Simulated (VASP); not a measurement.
# WSeS (v_ha.b) in VASP: single point with PBEsol+D3(BJ)

Aim: the single point of WSeS (v_ha.b) with PBEsol+D3(BJ).

All numbers are computed with VASP 6.6.1; they aren't measurements. Logs are shortened: lines on timing, memory, paths and dates and some standing lists are left out, and cuts for length are marked.

### Step 1. The cell of the first run

The cell holds a slab with vacuum, 3 atoms: a = 3.124 Å, b = 3.124 Å, c = 24.540 Å, α = 90.00°, β = 90.00°, γ = 120.00°.

### Step 2. Single point, PBEsol+D3(BJ)

INCAR

```
SYSTEM = WSeS
PREC = Accurate
ENCUT = 400
EDIFF = 1E-6
ISMEAR = 0
SIGMA = 0.04
LREAL = .False.
LASPH = .True.
NELM = 120
ALGO = Normal
ISIF = 2
LWAVE = .False.
LCHARG = .True.
LDIPOL = .True.
IDIPOL = 3
DIPOL = 0.5 0.5 0.620
GGA = PS
IVDW = 12
LELF = .True.
LVHAR = .True.
LVACPOTAV = .True.
NBANDS = 20
GGA_COMPAT = .False.
NELMDL = -8
```

KPOINTS

```
regular mesh
0
Gamma
  12 12 1
  0 0 0
```

POSCAR

```
WSeS
1.0
    3.1236330269      0.0000000000      0.0000000000
   -1.5618165135      2.7051455534      0.0000000000
    0.0000000000      0.0000000000     24.5400000000
S W Se
1 1 1
Direct
    0.0000000000      0.0000000000      0.5544007069
    0.3333333333      0.6666666667      0.6178154532
    0.0000000000      0.0000000000      0.6885481561
```

Potentials or basis: VASP PAW PBE potentials, release 64 (S, W_sv, Se).

Run with:

```
cat potpaw_PBE.64/S/POTCAR potpaw_PBE.64/W_sv/POTCAR potpaw_PBE.64/Se/POTCAR > POTCAR
mpirun -np 1 vasp_std > vasp.out
```

OUTCAR:

```text
SYSTEM = WSeS
   PREC = Accurate
   ENCUT = 400
   EDIFF = 1E-6
   ISMEAR = 0
   LREAL = .False.
   LASPH = .True.
   NELM = 120
   ISIF = 2
   GGA = PS
   IVDW = 12
   NELMDL = -8
 IVDW          = 12

 ion  position               nearest neighbor table
   1  0.000  0.000  0.554-   2 2.38   2 2.38   2 2.38
   2  0.333  0.667  0.618-   1 2.38   1 2.38   1 2.38   3 2.50   3 2.50   3 2.50
   3  0.000  0.000  0.689-   2 2.50   2 2.50   2 2.50

  LATTYP: Found a hexagonal cell.
 ALAT       =     3.1236330269
 C/A-ratio  =     7.8562365645

  Lattice vectors:

 A1 = (   3.1236330269,   0.0000000000,   0.0000000000)
 A2 = (  -1.5618165135,   2.7051455534,   0.0000000000)
 A3 = (   0.0000000000,   0.0000000000,  24.5400000000)

Analysis of symmetry for initial positions (statically):
=====================================================================
 Subroutine PRICEL returns:
 Original cell was already a primitive cell.

 Routine SETGRP: Setting up the symmetry group for a
 hexagonal supercell.

 Subroutine GETGRP returns: Found  6 space group operations
 (whereof  6 operations were pure point group operations)
 out of a pool of 24 trial point group operations.

The static configuration has the point symmetry C_3v.

Analysis of symmetry for dynamics (positions and initial velocities):
=====================================================================
 Subroutine PRICEL returns:
 Original cell was already a primitive cell.

 Routine SETGRP: Setting up the symmetry group for a
 hexagonal supercell.

 Subroutine GETGRP returns: Found  6 space group operations
 (whereof  6 operations were pure point group operations)
 out of a pool of 24 trial point group operations.

The dynamic configuration has the point symmetry C_3v.

 Subroutine INISYM returns: Found  6 space group operations
 (whereof  6 operations are pure point group operations),
 and found     1 'primitive' translations

----------------------------------------------------------------------------------------

                                     Primitive cell

  volume of cell :     207.3601

  direct lattice vectors                    reciprocal lattice vectors
     3.123633027  0.000000000  0.000000000     0.320140039  0.184832938  0.000000000
    -1.561816513  2.705145553  0.000000000     0.000000000  0.369665876  0.000000000
     0.000000000  0.000000000 24.540000000     0.000000000  0.000000000  0.040749796

  length of vectors
     3.123633027  3.123633027 24.540000000     0.369665876  0.369665876  0.040749796

  position of ions in fractional coordinates (direct lattice)
     0.000000000  0.000000000  0.554400707
     0.333333333  0.666666667  0.617815453
     0.000000000  0.000000000  0.688548156

  ion indices of the primitive-cell ions
   primitive index   ion index
                 1           1
                 2           2
                 3           3

----------------------------------------------------------------------------------------

 KPOINTS: regular mesh

Automatic generation of k-mesh.
 Grid dimensions read from file:
 generate k-points for:   12   12    1

 Generating k-lattice:

  Cartesian coordinates                     Fractional coordinates (reciprocal lattice)
     0.026678337  0.015402745  0.000000000     0.083333333 -0.000000000  0.000000000
     0.000000000  0.030805490  0.000000000     0.000000000  0.083333333  0.000000000
     0.000000000  0.000000000  0.040749796     0.000000000  0.000000000  1.000000000

  Length of vectors
     0.030805490  0.030805490  0.040749796

  Shift w.r.t. Gamma in fractional coordinates (k-lattice)
     0.000000000  0.000000000  0.000000000

 Subroutine IBZKPT returns following result:
 ===========================================

 Found     19 irreducible k-points:

 Following reciprocal coordinates:
            Coordinates               Weight
  0.000000  0.000000  0.000000      1.000000
  0.083333 -0.000000  0.000000      6.000000
  0.166667  0.000000  0.000000      6.000000
  0.250000 -0.000000  0.000000      6.000000
  0.333333 -0.000000  0.000000      6.000000
  0.416667 -0.000000  0.000000      6.000000
[... 11 lines left out ...]
  0.333333  0.250000  0.000000     12.000000
  0.333333  0.333333  0.000000      2.000000
   k-points           NKPTS =     19   k-points in BZ     NKDIM =     19   number of bands    NBANDS=     20
   number of dos      NEDOS =    301   number of ions     NIONS =      3
   total plane-waves  NPLWV =  64000
   dimension x,y,z NGX =    20 NGY =   20 NGZ =  160
   dimension x,y,z NGXF=    40 NGYF=   40 NGZF=  320
   ions per type =               1   1   1
   NGX,Y,Z   is equivalent  to a cutoff of  10.64, 10.64, 10.84 a.u.
   NGXF,Y,Z  is equivalent  to a cutoff of  21.29, 21.29, 21.68 a.u.
 SYSTEM =  WSeS
   PREC   = accura    normal or accurate (medium, high low for compatibility)
   ISTART =      0    job   : 0-new  1-cont  2-samecut
   ICHARG =      2    charge: 1-file 2-atom 10-const
   ISPIN  =      1    spin polarized calculation?
   LNONCOLLINEAR =      F non collinear calculations
   LSORBIT =      F    spin-orbit coupling
   LASPH  =      T    aspherical Exc in radial PAW
   ENCUT  =  400.0 eV  29.40 Ry    5.42 a.u.   5.09  5.09 40.02*2*pi/ulx,y,z
   NELM   =    120;   NELMIN=  2; NELMDL= -8     # of ELM steps
   EDIFF  = 0.1E-05   stopping-criterion for ELM
   LREAL  =      F    real-space projection
   EDIFFG = 0.1E-04   stopping-criterion for IOM
   NSW    =      0    number of steps for IOM
   IBRION =     -1    ionic relax: 0-MD 1-quasi-New 2-CG
   NFREE  =      0    steps in history (QN), initial steepest desc. (CG)
   ISIF   =      2    stress and relaxation
   ISYM   =      2    0-nonsym 1-usesym 2-fastsym
   POTIM  = 0.5000    time-step for ionic-motion
   TEBEG  =    0.0;   TEEND  =   0.0 temperature during run
   PSTRESS=    0.0 pullay stress
   NELECT =      26.0000    total number of electrons
   NUPDOWN=      -1.0000    fix difference up-down
   EMIN   =  10.00;   EMAX   =-10.00  energy-range for DOS
   EFERMI =   0.00;   METHOD = LEGACY
   ISMEAR =     0;   SIGMA  =   0.04  broadening in eV -4-tet -1-fermi 0-gaus
   EFERMI_NEDOS =   21; number of points for ismear=-14 and -15
   IALGO  =     38    algorithm
   IMIX   =      4    mixing-type and parameters
     AMIX     =   0.40;   BMIX     =  1.00
     AMIX_MAG =   1.60;   BMIX_MAG =  1.00
  volume/ion in A,a.u.               =      69.12       466.45
  Fermi-wavevector in a.u.,A,eV,Ry     =   0.819390  1.548423  9.134960  0.671401
  Thomas-Fermi vector in A             =   1.930187
   LORBIT       =      0    0 simple, 1 ext, 2 COOP (PROOUT), +10 PAW based schemes
   GGA     = PS    functional components
   LHFCALC =     F    Hartree Fock is set to
   AEXX    =    0.0000 exact exchange contribution
   IVDW    =    12    specifies the selected vdW correction
   LEPSILON=     F    determine dielectric tensor
   LRPA    =     F    only Hartree local field effects (RPA)
 non-spin polarized calculation
 Gauss-broadening in eV      SIGMA  =   0.04
  energy-cutoff  :      400.00
  volume of cell :      207.36
 maximum number of plane-waves:      3795
   NGX = 11   NGY = 11   NGZ = 81

 dipolmoment           0.000000      0.000000      0.000018 electrons x Angstroem

 number of electron      25.9999998 magnetization

 dipolmoment           0.000000      0.000000     -0.032879 electrons x Angstroem

 Free energy of the ion-electron system (eV)
  ---------------------------------------------------
  ext. energy  EPLUGINS =         0.00000000
  ---------------------------------------------------
  free energy    TOTEN  =       -24.14138359 eV

  energy without entropy =      -24.14138359  energy(sigma->0) =      -24.14138359

 E-fermi :  -1.8419     XC(G=0):  -3.3400

 val. band max:       -2.1852518608   @ k =   0.3333   0.3333   0.0000
 cond. band min:      -0.4822557674   @ k =   0.1667   0.1667   0.0000
 fundamental gap:      1.7029960934
 Fermi energy:        -1.8419022871

 k-point     1 :       0.0000    0.0000    0.0000
  band No.  band energies     occupation
      1     -75.9590      2.00000
      2     -40.3035      2.00000
      3     -40.0276      2.00000
      4     -40.0276      2.00000
      5     -17.3883      2.00000
      6     -15.8155      2.00000
[... 12 lines left out ...]
     19       3.1535      0.00000
     20       3.1962      0.00000

 k-point     2 :       0.0833   -0.0000    0.0000
  band No.  band energies     occupation
      1     -75.9575      2.00000
      2     -40.2983      2.00000
      3     -40.0556      2.00000
      4     -40.0341      2.00000
      5     -17.2622      2.00000
      6     -15.7549      2.00000
[... 12 lines left out ...]
     19       3.3342      0.00000
     20       3.3754      0.00000

 k-point     3 :       0.1667    0.0000    0.0000
  band No.  band energies     occupation
      1     -75.9534      2.00000
      2     -40.2840      2.00000
      3     -40.1315      2.00000
      4     -40.0517      2.00000
      5     -16.9000      2.00000
      6     -15.5817      2.00000
[... 12 lines left out ...]
     19       3.7613      0.00000
     20       3.8179      0.00000

 k-point     4 :       0.2500   -0.0000    0.0000
  band No.  band energies     occupation
      1     -75.9479      2.00000
      2     -40.2645      2.00000
      3     -40.2335      2.00000
      4     -40.0756      2.00000
      5     -16.3510      2.00000
      6     -15.3240      2.00000
[... 314 lines left out ...]
 k-point    18 :       0.3333    0.2500    0.0000
  band No.  band energies     occupation
      1     -75.9348      2.00000
      2     -40.3627      2.00000
      3     -40.2417      2.00000
      4     -40.2179      2.00000
      5     -14.6538      2.00000
      6     -14.4981      2.00000
[... 12 lines left out ...]
     19       5.5469      0.00000
     20       6.7640      0.00000

 k-point    19 :       0.3333    0.3333    0.0000
  band No.  band energies     occupation
      1     -75.9340      2.00000
      2     -40.3293      2.00000
      3     -40.2921      2.00000
      4     -40.2153      2.00000
      5     -14.5558      2.00000
      6     -14.4150      2.00000
[... 12 lines left out ...]
     19       4.9986      0.00000
     20       7.0156      0.00000

------------------------ aborting loop because EDIFF is reached ----------------------------------------

 Edisp (eV)   -0.84629

 E8    (eV) :    -0.5809

  FORCE on cell =-STRESS in cart. coord.  units (eV):
  Direction    XX          YY          ZZ          XY          YZ          ZX
  --------------------------------------------------------------------------------------
  -------------------------------------------------------------------------------------
  Total       1.96363     1.96363     0.32230    -0.00000     0.00000     0.00000
  in kB      15.17211    15.17211     2.49025    -0.00000     0.00000     0.00000
  external pressure =       10.94 kB  Pullay stress =        0.00 kB

 VOLUME and BASIS-vectors are now :
 -----------------------------------------------------------------------------
  energy-cutoff  :      400.00
  volume of cell :      207.36
      direct lattice vectors                 reciprocal lattice vectors
     3.123633027  0.000000000  0.000000000     0.320140039  0.184832938  0.000000000
    -1.561816513  2.705145553  0.000000000     0.000000000  0.369665876  0.000000000
     0.000000000  0.000000000 24.540000000     0.000000000  0.000000000  0.040749796

 POSITION                                       TOTAL-FORCE (eV/Angst)
 -----------------------------------------------------------------------------------
      0.00000      0.00000     13.60499        -0.000000      0.000000     -0.138442
     -0.00000      1.80343     15.16119         0.000000     -0.000000      0.059132
      0.00000      0.00000     16.89697        -0.000000      0.000000      0.079310
 -----------------------------------------------------------------------------------
    total drift:                                0.000000     -0.000000      0.000193

  FREE ENERGIE OF THE ION-ELECTRON SYSTEM (eV)
  ---------------------------------------------------
  free  energy   TOTEN  =       -24.9876781561 eV

  energy  without entropy=      -24.9876781561  energy(sigma->0) =      -24.98767816

 vacuum level on the upper side and lower side of the slab         2.826         3.530
```

Wall time 89 s (1 thread of Intel Xeon Platinum 8488C (Sapphire Rapids), shared host); peak memory 0.27 GiB.

Results:

```
Free energy                : -24.9877 eV
Largest force              : 0.138 eV/Å
Band gap on the k mesh     : 1.70 eV, indirect (least direct gap 2.22 eV)
Dispersion energy per atom : -0.282 eV
```

Forces on the atoms (eV/Å):
```
S    0.000  0.000 -0.138
W    0.000  0.000  0.059
Se   0.000  0.000  0.079
```

Caveat: the PAW data sets were made with another functional, which shifts forces and pressure a little; spin-orbit coupling is left out, which moves the levels of the heavy elements.
